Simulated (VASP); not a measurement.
ZnSe: single point with LDA

The system is ZnSe.

```xyz
2
Lattice="0.0000 2.8324 2.8324 2.8324 0.0000 2.8324 2.8324 2.8324 0.0000" Properties=species:S:1:pos:R:3 pbc="T T T"
Zn    0.0000    0.0000    0.0000
Se    4.2487    4.2487    4.2487
```

| Property | Result |
| --- | --- |
| Program | VASP 6.6.1 |
| Task | single point |
| Functional | LDA |
| Potentials or basis | VASP PAW LDA potentials, release 64 (Zn, Se) |
| Cutoff | 500 eV |
| k mesh | 4 × 4 × 4 |
| Occupations | gaussian, width 0.1 eV |
| Spin | non-collinear spin, zero start, spin-orbit coupling |
| Starting moments | [[0.0, 0.0, 0.0], [0.0, 0.0, 0.0]] μB |

```yaml
Pressure: -2.6 GPa
Net_moment: 0.00 μB per cell
Valence_electrons_inside_the_program's_atomic_spheres: Zn 10.78; Se 3.89
```

Moments on the atoms (μB; x, y, z):
```
Zn  0.00 0.00 0.00
Se  0.00 0.00 0.00
```

Wall time 30 s on 1 thread of AMD EPYC 7R43 64-Core Processor (Zen 3), with other jobs on the host, peak memory 0.19 GiB.

Caveat: the k points lie up to 0.48 Å⁻¹ apart.
